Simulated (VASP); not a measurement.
ReGe2S4:

```xyz
7
Lattice="3.9019 -5.4088 0.0000 3.9019 5.4088 0.0000 0.0000 0.0000 3.6947" Properties=species:S:1:pos:R:3 pbc="T T T"
Re    0.0000    0.0000    0.0000
Ge    1.9510   -2.7044    1.8473
Ge    1.9510    2.7044    1.8473
S     3.9019    2.9305    0.0000
S     3.9019   -2.9305    0.0000
S     1.6960    0.0000    1.8473
S     6.1079    0.0000    1.8473
```

The cell was generated, and may not be a known phase.

* Program: VASP 6.6.1
* Task: relaxation of cell and atoms
* Functional: PBE
* Potentials or basis: VASP PAW PBE potentials, release 64 (Re_sv_GW, Ge_d, S)
* Cutoff: 560 eV
* k mesh: 2 × 2 × 3
* Occupations: gaussian, width 0.15 eV
* Spin: collinear spin
* Starting moments: [1.0, 0.0, 0.0, 0.0, 0.0, 0.0, 0.0] μB

At the start: pressure -6.4 GPa; volume 22.28 Å³/atom.

Q: How do energy, volume and symmetry change on relaxing?

A: Over 11 steps the energy falls by 56.4 meV/atom and the volume is 19.99 Å³/atom (-10.3 %); space group Cmmm (No. 65, to 0.1 Å) before and after; moment 0.00 μB per cell.

Step by step:
```csv
step,energy change (eV),largest force (eV/Å),pressure (GPa),volume (Å³)
1,0.0000,0.7845,-6.41,155.95
2,-0.1678,1.2138,5.63,136.68
3,-0.3020,0.4319,-0.07,143.77
4,-0.3566,0.2884,0.17,142.31
5,-0.3832,0.1576,0.52,140.54
6,-0.3852,0.2602,-0.87,141.76
7,-0.3895,0.0962,-0.25,141.21
8,-0.3918,0.1188,-0.02,140.70
9,-0.3924,0.1458,0.29,140.11
10,-0.3935,0.1153,0.26,140.06
11,-0.3950,0.0263,0.18,139.91
```

Final structure:
```
Re Ge S
1.0
     3.90280   -5.18909    0.00000
     3.90280    5.18909    0.00000
     0.00000    0.00000    3.45427
Re Ge S
1 2 4
Direct
  0.00000 0.00000 0.00000
  0.50000 0.00000 0.50000
  0.00000 0.50000 0.50000
  0.23570 0.76430 0.00000
  0.76430 0.23570 0.00000
  0.21702 0.21702 0.50000
  0.78298 0.78298 0.50000
```

Caveat: the k points lie up to 0.61 Å⁻¹ apart in the final cell.

The PBE cell relaxation behind this (7 atoms in its input) took 20 min of wall time on one MPI rank of Intel Xeon Platinum 8559C (Emerald Rapids). Launch command: `mpirun -np 1 vasp_std > vasp.out`. The host was shared, so the time is rough.
